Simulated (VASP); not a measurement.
Ca3Mg, 4 atoms in the cell. Symmetry: Pm-3m, No. 221, cubic system. The conventional cell has a = 5.334 Å, b = 5.334 Å, c = 5.334 Å, α = 90.00°, β = 90.00°, γ = 90.00°. Within 5.0 Å of Ca (site symmetry 4/mmm) lie 8 Ca at 3.77 Å and 4 Mg at 3.77 Å. Within 5.0 Å of Mg (site symmetry m-3m) lie 12 Ca at 3.77 Å.  This cell differs from its parent crystal: strained.

| Item | Value |
| --- | --- |
| Program | VASP 6.6.1 |
| Task | single point |
| Functional | PBE |
| Potentials or basis | VASP PAW PBE potentials, release 64 (Ca_sv, Mg) |
| Cutoff | 520 eV |
| k mesh | 8 × 8 × 8 |
| Occupations | gaussian, width 0.1 eV |
| Spin | no spin polarisation |
| Dipole correction | no |
| Further INCAR settings | ALGO = Fast; EDIFF = 1e-07; NBANDS = 24 |

Potentials or basis: VASP PAW PBE potentials, release 64 (Ca_sv, Mg).

Launch:

```bash
$ cat potpaw_PBE.64/Ca_sv/POTCAR potpaw_PBE.64/Mg/POTCAR > POTCAR
$ mpirun -np 1 vasp_std > vasp.out
```

Hardware: 1 thread of Intel(R) Xeon(R) 6975P-C (Granite Rapids) (shared host).

Problem. Estimate the wall time of this run.

Solution. Run time: 110 s on 1 thread of Intel(R) Xeon(R) 6975P-C (Granite Rapids), with other jobs on the host, peak memory 0.31 GiB. Counts: scf iterations 24, k points 35.
